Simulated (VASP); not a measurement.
A run of VASP 6.6.1 is set up as follows.

Contents of INCAR:

```
  ALGO = Normal
  DIPOL = 0.5 0.5 0.309
  EDIFF = 1E-7
  ENCUT = 520
  GGA = PE
  IDIPOL = 3
  ISIF = 2
  ISMEAR = -1
  LASPH = T
  LCHARG = F
  LDIPOL = T
  LREAL = F
  LWAVE = F
  NBANDS = 18
  NELM = 100
  PREC = Accurate
  SIGMA = 0.02
```

File KPOINTS:

```
k-points
0
Gamma
  12 12 1
```

File POSCAR:

```
NiSO
1.0
    2.9272001183      0.0000000000      0.0000000000
   -1.4636000592      2.5350296644      0.0000000000
    0.0000000000      0.0000000000     29.0965856008
Ni O S
1 1 1
Direct
    0.3333333333      0.6666666667      0.3162966998
    0.6666666667      0.3333333333      0.3496163956
    0.6666666667      0.3333333333      0.2620308349
```

Potentials or basis: VASP PAW PBE potentials, release 64 (Ni, O, S).

The run is started by

```sh
$ cat potpaw_PBE.64/Ni/POTCAR potpaw_PBE.64/O/POTCAR potpaw_PBE.64/S/POTCAR > POTCAR
$ mpirun -np 1 vasp_std > vasp.out
```

Q: Predict the band gap on the k mesh.

A: Zero (bands 11 and 12 overlap by 0.62 eV).

Q: Predict the largest force.

A: 0.023 eV/Å.

Forces on the atoms (eV/Å):
```
Ni   0.000  0.000 -0.021
O    0.000  0.000  0.023
S    0.000  0.000 -0.002
```

Caveat: the run has no spin polarisation; semilocal functionals often make such compounds metallic where correlation or magnetic order opens a gap, which also shifts bond lengths. With open d or f shells a metallic result of PBE can be an artefact of self-interaction; +U or a hybrid may open a gap.

Run time: the PBE single point behind this (3 atoms in its input) needed 3.9 min on one MPI rank of AMD EPYC 7R43 (Zen 3). The host was shared with other jobs, which can slow a run.
